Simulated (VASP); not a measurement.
Write the native input for VASP 6.6.1 that does the following.

| Quantity | Value |
| --- | --- |
| Task | single point |
| Functional | PBE |
| Potentials or basis | VASP PAW PBE potentials, release 64 (Ta_pv, Mo_sv) |
| Cutoff | 500 eV |
| k mesh | 4 × 4 × 4 |
| Occupations | gaussian, width 0.2 eV |
| Spin | no spin polarisation |
| Dipole correction | no |
| Further INCAR settings | ALGO = Normal; EDIFF = 1e-06; NBANDS = 49 |

The structure of Ta6Mo lies in POSCAR:

```
Ta6Mo
1.0
    0.0000000000      4.1105674116      4.1105674116
    4.1105674116      0.0000000000      4.1105674116
    4.1105674116      4.1105674116      0.0000000000
Ta Mo
6 1
Direct
    0.5000000000      0.0000000000      0.0000000000
    0.0000000000      0.5000000000      0.5000000000
    0.0000000000      0.5000000000      0.0000000000
    0.5000000000      0.0000000000      0.5000000000
    0.0000000000      0.0000000000      0.5000000000
    0.5000000000      0.5000000000      0.0000000000
    0.5000000000      0.5000000000      0.5000000000
```

The cell was generated, and may not be a known phase.

The input as run:

INCAR

```
SYSTEM = Ta6Mo
ALGO     = Normal         ! electronic algorithm
EDIFF    = 1E-6           ! SCF threshold, eV
ENCUT    = 500            ! plane-wave cutoff, eV
GGA      = PE             ! functional
GGA_COMPAT= .False.      
ISIF     = 2              ! what is computed and relaxed
ISMEAR   = 0              ! smearing method
LASPH    = .True.         ! aspherical terms in the spheres
LCHARG   = .False.        ! write CHGCAR
LREAL    = .False.        ! projectors in reciprocal space
LWAVE    = .False.        ! write WAVECAR
NBANDS   = 49             ! bands
NELM     = 120            ! most SCF steps
PREC     = Accurate       ! precision mode
SIGMA    = 0.2            ! smearing width, eV
```

KPOINTS

```
k-points
0
Gamma
  4 4 4
  0 0 0
```

Potentials or basis: VASP PAW PBE potentials, release 64 (Ta_pv, Mo_sv).

Run with:

```bash
$ cat potpaw_PBE.64/Ta_pv/POTCAR potpaw_PBE.64/Mo_sv/POTCAR > POTCAR
$ mpirun -np 1 vasp_std > vasp.out
```

Results of the run:

The pressure is 0.1 GPa. The band gap on the k mesh is zero (bands 40 and 41 overlap by 1.70 eV).

Caveat: spin-orbit coupling is left out, which moves the levels of the heavy elements.

Wall time 62 s on 1 thread of Intel Xeon 8481C (shared host), peak memory 0.26 GiB.
